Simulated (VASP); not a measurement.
# K (I4/mmm) in VASP: notebook, part 2 of 2

VASP 6.6.1.

### Step 3. Relaxation of cell and atoms, r2SCAN

Input file POSCAR:

```
K
1.0
   -2.7135872669      2.7135872669      2.5664792162
    2.7135872669     -2.7135872669      2.5664792162
    2.7135872669      2.7135872669     -2.5664792162
K
1
Direct
    0.0000000000      0.0000000000      0.0000000000
```

Input file INCAR.step1:

```
SYSTEM = K
PREC = Accurate
ENCUT = 600
ISMEAR = 0
SIGMA = 0.1
LREAL = .FALSE.
LASPH = .TRUE.
NELM = 80
GGA = PE
ALGO = Normal
EDIFF = 1E-4
LWAVE = .TRUE.
LCHARG = .FALSE.
```

Input file INCAR.step2:

```
SYSTEM = K
PREC = Accurate
ENCUT = 600
EDIFF = 1E-7
ISMEAR = 0
SIGMA = 0.1
LREAL = .FALSE.
LASPH = .TRUE.
NELM = 80
ALGO = Normal
ISIF = 3
LWAVE = .FALSE.
LCHARG = .FALSE.
METAGGA = R2SCAN
LMIXTAU = .TRUE.
IBRION = 2
NSW = 80
EDIFFG = -0.01
ISTART = 1
```

Input file KPOINTS:

```
regular mesh
0
G
  12 12 12
  0 0 0
```

Potentials or basis: VASP PAW PBE potentials, release 64 (K_sv).

On the command line:

```console
> cat potpaw_PBE.64/K_sv/POTCAR > POTCAR
> cp INCAR.step1 INCAR
> mpirun -np 1 vasp_std > vasp.out
> cp INCAR.step2 INCAR
> mpirun -np 1 vasp_std > vasp.out
```

OUTCAR:

```text
SYSTEM = K
   PREC = Accurate
   ENCUT = 600
   EDIFF = 1E-7
   ISMEAR = 0
   LREAL = .FALSE.
   LASPH = .TRUE.
   NELM = 80
   ISIF = 3
   METAGGA = R2SCAN
   IBRION = 2
   NSW = 80
   EDIFFG = -0.01
   ISTART = 1

 ion  position               nearest neighbor table
   1  0.000  0.000  0.000-

  LATTYP: Found a body centered tetragonal cell.
 ALAT       =     5.4271745338
 C/A-ratio  =     0.9457883472

  Lattice vectors:

 A1 = (  -2.7135872669,   2.7135872669,   2.5664792162)
 A2 = (   2.7135872669,  -2.7135872669,   2.5664792162)
 A3 = (   2.7135872669,   2.7135872669,  -2.5664792162)

Analysis of symmetry for initial positions (statically):
=====================================================================
 Subroutine PRICEL returns:
 Original cell was already a primitive cell.

 Routine SETGRP: Setting up the symmetry group for a
[... 175 lines left out ...]
  -------------------------------------------------------------------------------------
  Total        0.0176418      0.0176418      0.0267679      0.0000000      0.0000000      0.0000000
  in kB        0.3739100      0.3739100      0.5673357      0.0000000      0.0000000      0.0000000
  external PRESSURE =       0.4383853 kB  Pullay stress =       0.0000000 kB
[... 57 lines left out ...]
--------------------------------------- Ionic step        3  -------------------------------------------

 number of electron       9.0000000 magnetization

 Free energy of the ion-electron system (eV)
  ---------------------------------------------------
  ext. energy  EPLUGINS =         0.00000000
  ---------------------------------------------------
  free energy    TOTEN  =        -6.01395398 eV

  energy without entropy =       -6.00988907  energy(sigma->0) =       -6.01192152

 E-fermi :  -0.1612     XC(G=0):  -5.8112

 val. band max:       -0.1729512123   @ k =   0.5000   0.3333  -0.0000
 cond. band min:      -0.1590690971   @ k =   0.3333   0.0833   0.0833
 fundamental gap:      0.0138821152
 Fermi energy:        -0.1611919818

 k-point     1 :       0.0000    0.0000    0.0000
  band No.  band energies     occupation
      1     -33.8288      2.00000
      2     -16.5034      2.00000
      3     -16.5027      2.00000
      4     -16.5027      2.00000
      5      -2.3974      2.00000
      6       4.3775      0.00000
      7       4.6743      0.00000
      8       4.6743      0.00000
[... 243 lines left out ...]
 k-point    24 :      -0.4167    0.1667   -0.0000
  band No.  band energies     occupation
      1     -33.8257      2.00000
      2     -16.5484      2.00000
      3     -16.5210      2.00000
      4     -16.5073      2.00000
      5      -0.8134      2.00000
      6       2.2924      0.00000
      7       2.9645      0.00000
      8       5.1781      0.00000

 [... further k-points ...]

------------------------ aborting loop because EDIFF is reached ----------------------------------------

  FORCE on cell =-STRESS in cart. coord.  units (eV):
  Direction    XX          YY          ZZ          XY          YZ          ZX
  --------------------------------------------------------------------------------------
  -------------------------------------------------------------------------------------
  Total       -0.0009075     -0.0009075      0.0069174      0.0000000      0.0000000      0.0000000
  in kB       -0.0190188     -0.0190188      0.1449755      0.0000000      0.0000000      0.0000000
  external PRESSURE =       0.0356459 kB  Pullay stress =       0.0000000 kB
[... 16 lines left out ...]
  FREE ENERGIE OF THE ION-ELECTRON SYSTEM (eV)
  ---------------------------------------------------
  free  energy   TOTEN  =        -6.0139539792 eV

  energy  without entropy=       -6.0098890677  energy(sigma->0) =       -6.01192152

 reached required accuracy - stopping structural energy minimisation
```

OUTCAR.step1:

```text
SYSTEM = K
   PREC = Accurate
   ENCUT = 600
   ISMEAR = 0
   LREAL = .FALSE.
   LASPH = .TRUE.
[... 482 lines left out ...]
 POSITION                                       TOTAL-FORCE (eV/Angst)
 -----------------------------------------------------------------------------------
      0.00000      0.00000      0.00000         0.000000     -0.000000     -0.000000
 -----------------------------------------------------------------------------------
    total drift:                                0.000000      0.000000     -0.000000

  FREE ENERGIE OF THE ION-ELECTRON SYSTEM (eV)
  ---------------------------------------------------
  free  energy   TOTEN  =        -1.0480057619 eV

  energy  without entropy=       -1.0437278292  energy(sigma->0) =       -1.04586680
```

OSZICAR.step1:

```text
N       E                     dE             d eps       ncg     rms          rms(c)
DAV:   1     0.502516025839E+02    0.50252E+02   -0.38453E+03  2608   0.950E+02
DAV:   2     0.599557762182E+00   -0.49652E+02   -0.49283E+02  2632   0.220E+02
DAV:   3    -0.100120433416E+01   -0.16008E+01   -0.15985E+01  4200   0.373E+01
DAV:   4    -0.104683683334E+01   -0.45632E-01   -0.45288E-01  4040   0.456E+00
DAV:   5    -0.104720719124E+01   -0.37036E-03   -0.37033E-03  4448   0.330E-01    0.190E+00
DAV:   6    -0.104746311235E+01   -0.25592E-03   -0.13169E-03  4232   0.277E-01    0.117E+00
DAV:   7    -0.104794170607E+01   -0.47859E-03   -0.28774E-03  4080   0.421E-01    0.519E-02
DAV:   8    -0.104800576189E+01   -0.64056E-04   -0.11975E-04  3520   0.154E-01
   1 F= -.10480058E+01 E0= -.10458668E+01  d E =-.427793E-02
```

Run time: 29 min. Hardware: 1 thread of Intel Xeon 8259CL, shared host; peak memory 0.36 GiB.

Results:

```
Free energy                           : -6.0140 eV
Relaxed volume                        : 76.45 Å³/atom
Relaxed cell                          : a = 4.634 Å, b = 4.634 Å, c = 4.634 Å, α = 108.04°, β = 108.04°, γ = 112.37°
Space group after relaxing (to 0.1 Å) : I4/mmm (No. 139)
Energy gained by relaxing             : 0.1 meV/atom
Ionic steps                           : 3
Pressure after relaxing               : 0.0 GPa
Band gap on the k mesh                : zero (an odd number of electrons rules out a gap without spin polarisation)
```

Step by step:
```csv
step,energy change (eV),largest force (eV/Å),pressure (GPa),volume (Å³)
1,0.0000,0.0000,0.04,75.59
2,-0.0001,0.0000,0.03,75.82
3,-0.0001,0.0000,0.00,76.45
```

Final structure:
```yaml
crystal:
  lattice:
    - [-2.72226, 2.72226, 2.57893]
    - [2.72226, -2.72226, 2.57893]
    - [2.72226, 2.72226, -2.57893]
  atoms:
    - { symbol: K, position: [0.00000, 0.00000, 0.00000] }
```

Levels at points of the mesh, in eV from the Fermi level:
```
           k point  band 1  band 2  band 3  band 4  band 5  band 6  band 7  band 8
(0.00, 0.00, 0.00)  -33.67  -16.34  -16.34  -16.34   -2.24    4.54    4.84    4.84
(0.50, 0.00, 0.00)  -33.66  -16.40  -16.36  -16.34    0.63    0.69    3.38    5.41
(0.50, 0.50, 0.00)  -33.66  -16.40  -16.36  -16.34    0.51    0.54    3.72    5.22
(0.50, 0.50, 0.50)  -33.66  -16.39  -16.39  -16.38    1.72    1.91    3.46    3.46
```

Caveat: the PAW data sets were made with another functional, which shifts forces and pressure a little.
